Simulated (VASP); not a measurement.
Li:

```
Li
1.0
    14.00000    0.00000    0.00000
     0.00000   14.40000    0.00000
     0.00000    0.00000   14.80000
Li
1
Direct
  0.50000 0.50000 0.50000
```

Base run:

- Program: VASP 6.6.1
- Functional: PBE
- Potentials or basis: VASP PAW PBE potentials, release 64 (Li_sv)
- Cutoff: 520 eV
- k mesh: 1 × 1 × 1
- Occupations: fermi-dirac, width 0.01 eV
- Spin: collinear spin
- Starting moments: [0.999] μB

Its results: band gap on the k mesh 1.88 eV; net moment 1.00 μB per cell; site moments Li +0.06 μB.

The run is repeated on the same cell with these changes: functional from PBE to PBE0; further incar settings from ALGO = Normal; EDIFF = 1e-06; NBANDS = 12; ISYM = 0 to ALGO = Normal; EDIFF = 1e-07; NBANDS = 12; ISYM = 0. What comes out?

Band gap on the k mesh 3.03 eV; net moment 1.00 μB per cell; site moments Li +0.05 μB.

A k mesh can miss the band edges.

Wall time of the runs: PBE single point, 8.1 min; PBE0 single point, 26 min. They ran on one MPI rank of Intel Xeon Platinum 8124M (Skylake/Cascade Lake). The times give a sense of scale, and aren't a controlled comparison. The hosts were shared with other jobs, which can slow a run.
